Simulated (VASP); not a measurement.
# HfSi3O8 (Pmm2) in VASP: a series of runs

The runs below take HfSi3O8 through single point, with PBEsol, r2SCAN, PBE.

All numbers are computed with VASP 6.6.1; they aren't measurements. Logs are shortened: lines on timing, memory, paths and dates and some standing lists are left out, and cuts for length are marked.

## Step 1: The cell of the first run

It takes space group Pmm2 (No. 25, orthorhombic). Conventional cell: a = 3.508 Å, b = 5.763 Å, c = 5.823 Å, α = 90.00°, β = 90.00°, γ = 90.00°. Si (site symmetry m) has 6 O at 1.66 to 2.12 Å within 2.2 Å. Within 2.2 Å of Si (site symmetry mm2) lie 6 O at 1.65 to 2.02 Å. O (site symmetry mm2) has 2 Si at 1.66 Å within 2.2 Å. O (site symmetry m) has 1 Si at 1.65 Å and 1 Hf at 1.89 Å within 2.2 Å. O (site symmetry m) has 3 Si at 1.85 to 2.02 Å and 1 Hf at 2.35 Å and 4 O at 2.43 to 2.47 Å within 2.5 Å. Within 2.5 Å of O (site symmetry mm2) lie 4 Si at 1.83 to 2.12 Å and 5 O at 2.43 to 2.44 Å. Within 2.4 Å of O (site symmetry mm2) lie 2 Si at 1.74 Å and 1 O at 2.34 Å. O (site symmetry mm2) has 2 Hf at 2.00 Å and 2 Si at 2.02 Å and 5 O at 2.34 to 2.47 Å within 2.7 Å.

## Step 2: Single point, PBEsol

INCAR reads:

```
SYSTEM = HfSi3O8
  PREC = Accurate
  ENCUT = 520
  EDIFF = 1E-6
  ISMEAR = -1
  SIGMA = 0.02
  LREAL = .False.
  LASPH = .True.
  NELM = 80
  ALGO = Normal
  ISIF = 2
  LWAVE = .False.
  LCHARG = .False.
  GGA = PS
  NBANDS = 47
```

KPOINTS reads:

```
regular mesh
0
Gamma
  6 4 4
  0 0 0
```

POSCAR reads:

```
HfSi3O8
1.0
    3.5082243884      0.0000000000      0.0000000000
    0.0000000000      5.7627514635      0.0000000000
    0.0000000000      0.0000000000      5.8225721924
Si O Hf
3 8 1
Direct
    0.5000000000      0.2464919186      0.5621749653
    0.0000000000      0.0000000000     -0.0811165841
    0.5000000000      0.7535080814      0.5621749653
    0.5000000000      0.0000000000      0.4131512537
    0.0000000000      0.2079461639      0.1125938864
    0.0000000000      0.2346361057      0.6603005810
    0.5000000000      0.0000000000      0.8314648657
    0.5000000000      0.5000000000      0.3990963487
    0.0000000000      0.7920538361      0.1125938864
    0.0000000000      0.7653638943      0.6603005810
    0.5000000000      0.5000000000      0.8005693213
    0.0000000000      0.5000000000     -0.0333040704
```

Potentials or basis: VASP PAW PBE potentials, release 64 (Si, O, Hf_pv).

Command:

```bash
$ cat potpaw_PBE.64/Si/POTCAR potpaw_PBE.64/O/POTCAR potpaw_PBE.64/Hf_pv/POTCAR > POTCAR
$ mpirun -np 1 vasp_std > vasp.out
```

OUTCAR:

```text
SYSTEM = HfSi3O8
   PREC = Accurate
   ENCUT = 520
   EDIFF = 1E-6
   ISMEAR = -1
   LREAL = .False.
   LASPH = .True.
   NELM = 80
   ISIF = 2
   GGA = PS

 ion  position               nearest neighbor table
   1  0.500  0.246  0.562-   4 1.66   8 1.74   6 1.85   6 1.85  11 2.02   7 2.12   3 2.84   3 2.92
                             2 3.07   2 3.07  12 3.28  12 3.28
   2  0.000  0.000  0.919-   5 1.65   9 1.65   7 1.83   7 1.83  10 2.02   6 2.02  12 2.89  12 2.89
                             1 3.07   1 3.07   3 3.07   3 3.07
   3  0.500  0.754  0.562-   4 1.66   8 1.74  10 1.85  10 1.85  11 2.02   7 2.12   1 2.84   1 2.92
                             2 3.07   2 3.07  12 3.28  12 3.28
   4  0.500  0.000  0.413-   1 1.66   3 1.66
   5  0.000  0.208  0.113-   2 1.65  12 1.89
   6  0.000  0.235  0.660-   1 1.85   1 1.85   2 2.02  12 2.35
   7  0.500  0.000  0.831-   2 1.83   2 1.83   3 2.12   1 2.12
   8  0.500  0.500  0.399-   1 1.74   3 1.74
   9  0.000  0.792  0.113-   2 1.65  12 1.89
  10  0.000  0.765  0.660-   3 1.85   3 1.85   2 2.02  12 2.35
  11  0.500  0.500  0.801-  12 2.00  12 2.00   1 2.02   3 2.02
  12  0.000  0.500  0.967-   5 1.89   9 1.89  11 2.00  11 2.00   6 2.35  10 2.35   2 2.89   2 2.89
                             3 3.28   1 3.28   3 3.28   1 3.28

  LATTYP: Found a simple orthorhombic cell.
 ALAT       =     3.5082243884
 B/A-ratio  =     1.6426405000
 C/A-ratio  =     1.6596920686

  Lattice vectors:

 A1 = (   3.5082243884,   0.0000000000,   0.0000000000)
 A2 = (   0.0000000000,   5.7627514635,   0.0000000000)
 A3 = (   0.0000000000,   0.0000000000,   5.8225721924)

Analysis of symmetry for initial positions (statically):
=====================================================================
 Subroutine PRICEL returns:
 Original cell was already a primitive cell.

 Routine SETGRP: Setting up the symmetry group for a
 simple orthorhombic supercell.

 Subroutine GETGRP returns: Found  4 space group operations
 (whereof  4 operations were pure point group operations)
 out of a pool of  8 trial point group operations.

The static configuration has the point symmetry C_2v.

Analysis of symmetry for dynamics (positions and initial velocities):
=====================================================================
 Subroutine PRICEL returns:
 Original cell was already a primitive cell.

 Routine SETGRP: Setting up the symmetry group for a
 simple orthorhombic supercell.

 Subroutine GETGRP returns: Found  4 space group operations
 (whereof  4 operations were pure point group operations)
 out of a pool of  8 trial point group operations.

The dynamic configuration has the point symmetry C_2v.

 Subroutine INISYM returns: Found  4 space group operations
 (whereof  4 operations are pure point group operations),
 and found     1 'primitive' translations

----------------------------------------------------------------------------------------

                                     Primitive cell

  volume of cell :     117.7151

  direct lattice vectors                    reciprocal lattice vectors
     3.508224388  0.000000000  0.000000000     0.285044481  0.000000000  0.000000000
     0.000000000  5.762751463  0.000000000     0.000000000  0.173528219  0.000000000
     0.000000000  0.000000000  5.822572192     0.000000000  0.000000000  0.171745402

  length of vectors
     3.508224388  5.762751463  5.822572192     0.285044481  0.173528219  0.171745402

  position of ions in fractional coordinates (direct lattice)
     0.500000000  0.246491919  0.562174965
     0.000000000  0.000000000  0.918883416
     0.500000000  0.753508081  0.562174965
     0.500000000  0.000000000  0.413151254
     0.000000000  0.207946164  0.112593886
     0.000000000  0.234636106  0.660300581
     0.500000000  0.000000000  0.831464866
     0.500000000  0.500000000  0.399096349
     0.000000000  0.792053836  0.112593886
     0.000000000  0.765363894  0.660300581
     0.500000000  0.500000000  0.800569321
     0.000000000  0.500000000  0.966695930

  ion indices of the primitive-cell ions
   primitive index   ion index
                 1           1
                 2           2
                 3           3
                 4           4
                 5           5
                 6           6
                 7           7
                 8           8
                 9           9
                10          10
                11          11
                12          12

----------------------------------------------------------------------------------------

 KPOINTS: regular mesh

Automatic generation of k-mesh.
 Grid dimensions read from file:
 generate k-points for:    6    4    4

 Generating k-lattice:

  Cartesian coordinates                     Fractional coordinates (reciprocal lattice)
     0.047507413  0.000000000  0.000000000     0.166666667  0.000000000  0.000000000
     0.000000000  0.043382055  0.000000000     0.000000000  0.250000000  0.000000000
     0.000000000  0.000000000  0.042936350     0.000000000  0.000000000  0.250000000

  Length of vectors
     0.047507413  0.043382055  0.042936350

  Shift w.r.t. Gamma in fractional coordinates (k-lattice)
     0.000000000  0.000000000  0.000000000

 Subroutine IBZKPT returns following result:
 ===========================================

 Found     36 irreducible k-points:

 Following reciprocal coordinates:
            Coordinates               Weight
  0.000000  0.000000  0.000000      1.000000
  0.166667  0.000000  0.000000      2.000000
  0.333333  0.000000  0.000000      2.000000
  0.500000  0.000000  0.000000      1.000000
  0.000000  0.250000  0.000000      2.000000
  0.166667  0.250000  0.000000      4.000000
[... 16 lines left out ...]
  0.333333  0.500000  0.250000      4.000000
  0.500000  0.500000  0.250000      2.000000
 [... further k-points ...]
   k-points           NKPTS =     36   k-points in BZ     NKDIM =     36   number of bands    NBANDS=     47
   number of dos      NEDOS =    301   number of ions     NIONS =     12
   total plane-waves  NPLWV =  64512
   dimension x,y,z NGX =    28 NGY =   48 NGZ =   48
   dimension x,y,z NGXF=    56 NGYF=   96 NGZF=   96
   ions per type =               3   8   1
   NGX,Y,Z   is equivalent  to a cutoff of  13.27, 13.85, 13.70 a.u.
   NGXF,Y,Z  is equivalent  to a cutoff of  26.54, 27.69, 27.41 a.u.
 SYSTEM =  HfSi3O8
   PREC   = accura    normal or accurate (medium, high low for compatibility)
   ISTART =      0    job   : 0-new  1-cont  2-samecut
   ICHARG =      2    charge: 1-file 2-atom 10-const
   ISPIN  =      1    spin polarized calculation?
   LNONCOLLINEAR =      F non collinear calculations
   LSORBIT =      F    spin-orbit coupling
   LASPH  =      T    aspherical Exc in radial PAW
   ENCUT  =  520.0 eV  38.22 Ry    6.18 a.u.   6.52 10.71 10.83*2*pi/ulx,y,z
   NELM   =     80;   NELMIN=  2; NELMDL= -5     # of ELM steps
   EDIFF  = 0.1E-05   stopping-criterion for ELM
   LREAL  =      F    real-space projection
   EDIFFG = 0.1E-04   stopping-criterion for IOM
   NSW    =      0    number of steps for IOM
   IBRION =     -1    ionic relax: 0-MD 1-quasi-New 2-CG
   NFREE  =      0    steps in history (QN), initial steepest desc. (CG)
   ISIF   =      2    stress and relaxation
   ISYM   =      2    0-nonsym 1-usesym 2-fastsym
   POTIM  = 0.5000    time-step for ionic-motion
   TEBEG  =    0.0;   TEEND  =   0.0 temperature during run
   PSTRESS=    0.0 pullay stress
   NELECT =      70.0000    total number of electrons
   NUPDOWN=      -1.0000    fix difference up-down
   EMIN   =  10.00;   EMAX   =-10.00  energy-range for DOS
   EFERMI =   0.00;   METHOD = LEGACY
   ISMEAR =    -1;   SIGMA  =   0.02  broadening in eV -4-tet -1-fermi 0-gaus
   EFERMI_NEDOS =   21; number of points for ismear=-14 and -15
   IALGO  =     38    algorithm
   IMIX   =      4    mixing-type and parameters
     AMIX     =   0.40;   BMIX     =  1.00
     AMIX_MAG =   1.60;   BMIX_MAG =  1.00
  volume/ion in A,a.u.               =       9.81        66.20
  Fermi-wavevector in a.u.,A,eV,Ry     =   1.376671  2.601531 25.786071  1.895223
  Thomas-Fermi vector in A             =   2.501894
   LORBIT       =      0    0 simple, 1 ext, 2 COOP (PROOUT), +10 PAW based schemes
   GGA     = PS    functional components
   LHFCALC =     F    Hartree Fock is set to
   AEXX    =    0.0000 exact exchange contribution
   IVDW    =     0    specifies the selected vdW correction
   LEPSILON=     F    determine dielectric tensor
   LRPA    =     F    only Hartree local field effects (RPA)
 non-spin polarized calculation
  energy-cutoff  :      520.00
  volume of cell :      117.72
 maximum number of plane-waves:      3192
 NGX is ok and might be reduce to    28
   NGX = 13   NGY = 21   NGZ = 21

 number of electron      69.9999997 magnetization

 Free energy of the ion-electron system (eV)
  ---------------------------------------------------
  ext. energy  EPLUGINS =         0.00000000
  ---------------------------------------------------
  free energy    TOTEN  =      -101.10699816 eV

  energy without entropy =     -101.10699816  energy(sigma->0) =     -101.10699816

 E-fermi :   5.0453     XC(G=0): -11.5010

 val. band max:        4.5263802097   @ k =   0.3333   0.0000   0.5000
 cond. band min:       8.3386554218   @ k =   0.0000   0.0000   0.0000
 fundamental gap:      3.8122752122
 Fermi energy:         5.0452956764

 k-point     1 :       0.0000    0.0000    0.0000
  band No.  band energies     occupation
      1     -24.5452      2.00000
      2     -24.4522      2.00000
      3     -24.2977      2.00000
      4     -16.2172      2.00000
      5     -14.2667      2.00000
      6     -13.9371      2.00000
[... 39 lines left out ...]
     46      14.8524      0.00000
     47      15.1567      0.00000

 k-point     2 :       0.1667    0.0000    0.0000
  band No.  band energies     occupation
      1     -24.5394      2.00000
      2     -24.4815      2.00000
      3     -24.3597      2.00000
      4     -16.0034      2.00000
      5     -14.1591      2.00000
      6     -13.8560      2.00000
[... 39 lines left out ...]
     46      15.0170      0.00000
     47      15.2381      0.00000

 k-point     3 :       0.3333    0.0000    0.0000
  band No.  band energies     occupation
      1     -24.6380      2.00000
      2     -24.5277      2.00000
      3     -24.3765      2.00000
      4     -15.4057      2.00000
      5     -13.9572      2.00000
      6     -13.6827      2.00000
[... 39 lines left out ...]
     46      15.1964      0.00000
     47      15.5842      0.00000

 k-point     4 :       0.5000    0.0000    0.0000
  band No.  band energies     occupation
      1     -24.7270      2.00000
      2     -24.5218      2.00000
      3     -24.3700      2.00000
      4     -14.6352      2.00000
      5     -14.4195      2.00000
      6     -13.8098      2.00000
[... 939 lines left out ...]
     46      14.7808      0.00000
     47      14.9375      0.00000

 k-point    23 :       0.3333    0.5000    0.2500
  band No.  band energies     occupation
      1     -24.6376      2.00000
      2     -24.5352      2.00000
      3     -24.3763      2.00000
      4     -15.0007      2.00000
      5     -14.6166      2.00000
      6     -13.4684      2.00000
[... 39 lines left out ...]
     46      14.2750      0.00000
     47      15.0971      0.00000

 k-point    24 :       0.5000    0.5000    0.2500
  band No.  band energies     occupation
      1     -24.7265      2.00000
      2     -24.5290      2.00000
      3     -24.3698      2.00000
      4     -14.3144      2.00000
      5     -14.1875      2.00000
      6     -14.1204      2.00000
[... 39 lines left out ...]
     46      14.2358      0.00000
     47      14.9482      0.00000

 [... further k-points ...]
[... 5 lines left out ...]
  --------------------------------------------------------------------------------------
  -------------------------------------------------------------------------------------
  Total       -0.1921848      0.2401436     -0.3088057      0.0000000      0.0000000      0.0000000
  in kB       -2.6157581      3.2685080     -4.2030419      0.0000000      0.0000000      0.0000000
  external PRESSURE =      -1.1834307 kB  Pullay stress =       0.0000000 kB

 VOLUME and BASIS-vectors are now :
 -----------------------------------------------------------------------------
  energy-cutoff  :      520.00
  volume of cell :      117.72
      direct lattice vectors                 reciprocal lattice vectors
     3.508224388  0.000000000  0.000000000     0.285044481  0.000000000  0.000000000
     0.000000000  5.762751463  0.000000000     0.000000000  0.173528219  0.000000000
     0.000000000  0.000000000  5.822572192     0.000000000  0.000000000  0.171745402

 POSITION                                       TOTAL-FORCE (eV/Angst)
 -----------------------------------------------------------------------------------
      1.75411      1.42047      3.27330         0.000000      0.046220      0.005419
      0.00000      0.00000      5.35027         0.000000     -0.000000     -0.083430
      1.75411      4.34228      3.27330         0.000000     -0.046220      0.005419
      1.75411      0.00000      2.40560         0.000000     -0.000000     -0.066419
      0.00000      1.19834      0.65559         0.000000      0.188961      0.016611
      0.00000      1.35215      3.84465         0.000000      0.039460      0.069036
      1.75411      0.00000      4.84126         0.000000     -0.000000     -0.010208
      1.75411      2.88138      2.32377         0.000000     -0.000000     -0.052461
      0.00000      4.56441      0.65559        -0.000000     -0.188961      0.016611
      0.00000      4.41060      3.84465        -0.000000     -0.039460      0.069036
      1.75411      2.88138      4.66137         0.000000     -0.000000      0.117222
      0.00000      2.88138      5.62866         0.000000     -0.000000     -0.086836
 -----------------------------------------------------------------------------------
    total drift:                                0.000000      0.000000      0.000095

  FREE ENERGIE OF THE ION-ELECTRON SYSTEM (eV)
  ---------------------------------------------------
  free  energy   TOTEN  =      -101.1069981556 eV

  energy  without entropy=     -101.1069981556  energy(sigma->0) =     -101.10699816
```

Wall time 2.1 min (1 thread of AMD EPYC 9R45 (Zen 5), shared host); peak memory 0.3 GiB.

What came out:

```
Free energy            : -101.1070 eV
Pressure               : -0.1 GPa
Largest force          : 0.190 eV/Å
Band gap on the k mesh : 3.81 eV (least direct gap 3.89 eV)
```

Forces on the atoms (eV/Å):
```
Si   0.000  0.046  0.005
Si   0.000  0.000 -0.083
Si   0.000 -0.046  0.005
O    0.000  0.000 -0.066
O    0.000  0.189  0.017
O    0.000  0.039  0.069
O    0.000  0.000 -0.010
O    0.000  0.000 -0.052
O    0.000 -0.189  0.017
O    0.000 -0.039  0.069
O    0.000  0.000  0.117
Hf   0.000  0.000 -0.087
```

Stress tensor (GPa, compression positive):
```
-0.26  0.00  0.00
 0.00  0.33  0.00
 0.00  0.00 -0.42
```

Levels at points of the mesh, in eV from the valence-band top:
```tsv
k point	band 33	band 34	band 35	band 36	band 37	band 38
(0.00, 0.00, 0.00)	-0.50	-0.31	-0.07	3.81	4.74	5.69
(0.50, 0.00, 0.00)	-0.79	-0.54	-0.11	4.82	5.79	6.24
(0.00, 0.50, 0.00)	-0.79	-0.62	-0.08	5.33	6.04	6.05
(0.50, 0.50, 0.00)	-0.87	-0.78	-0.28	5.04	5.82	6.13
(0.00, 0.00, 0.50)	-0.76	-0.42	-0.14	4.36	5.49	6.04
(0.50, 0.00, 0.50)	-0.14	-0.12	-0.03	5.29	5.69	6.17
(0.00, 0.50, 0.50)	-0.66	-0.63	-0.57	5.31	6.00	6.15
(0.50, 0.50, 0.50)	-0.51	-0.25	-0.12	5.41	5.98	5.98
```

Caveat: the PAW data sets were made with another functional, which shifts forces and pressure a little; spin-orbit coupling is left out, which moves the levels of the heavy elements.

(Continued in part 2 of 2.)
